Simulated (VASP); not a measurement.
Write the native input for VASP 6.6.1 that does the following.

```
Task                   : single point
Functional             : PBE
Potentials or basis    : VASP PAW PBE potentials, release 64 (Sn_d, O)
Cutoff                 : 600 eV
k mesh                 : 6 × 6 × 8
Occupations            : gaussian, width 0.02 eV
Spin                   : no spin polarisation
Dipole correction      : no
Further INCAR settings : ALGO = Normal; EDIFF = 1e-06; NBANDS = 35
```

The structure of SnO2 lies in POSCAR:

```
SnO2
1.0
    4.8274534397      0.0000000000      0.0000000000
    0.0000000000      4.8274534397      0.0000000000
    0.0000000000      0.0000000000      3.2379292922
Sn O
2 4
Direct
    0.0000000000      0.0000000000      0.0000000000
    0.5000000000      0.5000000000      0.5000000000
    0.3065971557      0.3065971557      0.0000000000
    0.6934028443      0.6934028443      0.0000000000
    0.1934028443      0.8065971557      0.5000000000
    0.8065971557      0.1934028443      0.5000000000
```

One way to write it, as run:

INCAR

```
SYSTEM = SnO2
PREC = Accurate
ENCUT = 600
EDIFF = 1E-6
ISMEAR = 0
SIGMA = 0.02
LREAL = .False.
LASPH = .True.
NELM = 120
ALGO = Normal
ISIF = 2
LWAVE = .False.
LCHARG = .True.
GGA = PE
LELF = .True.
LVHAR = .True.
NBANDS = 35
GGA_COMPAT = .False.
```

KPOINTS

```
regular mesh
0
Gamma
  6 6 8
  0 0 0
```

Potentials or basis: VASP PAW PBE potentials, release 64 (Sn_d, O).

The run is started by

```sh
$ cat potpaw_PBE.64/Sn_d/POTCAR potpaw_PBE.64/O/POTCAR > POTCAR
$ mpirun -np 1 vasp_std > vasp.out
```

Results of the run:

| Quantity | Value |
| --- | --- |
| Pressure | 0.5 GPa |
| Largest force | 0.019 eV/Å |
| Band gap on the k mesh | 0.67 eV |

Caveat: semilocal functionals underestimate gaps, and a narrow one can read as zero; spin-orbit coupling is left out, which moves the levels of the heavy elements.

Wall time 2.5 min on 1 thread of Intel(R) Xeon(R) Processor (Emerald Rapids), on a shared host, peak memory 0.28 GiB.
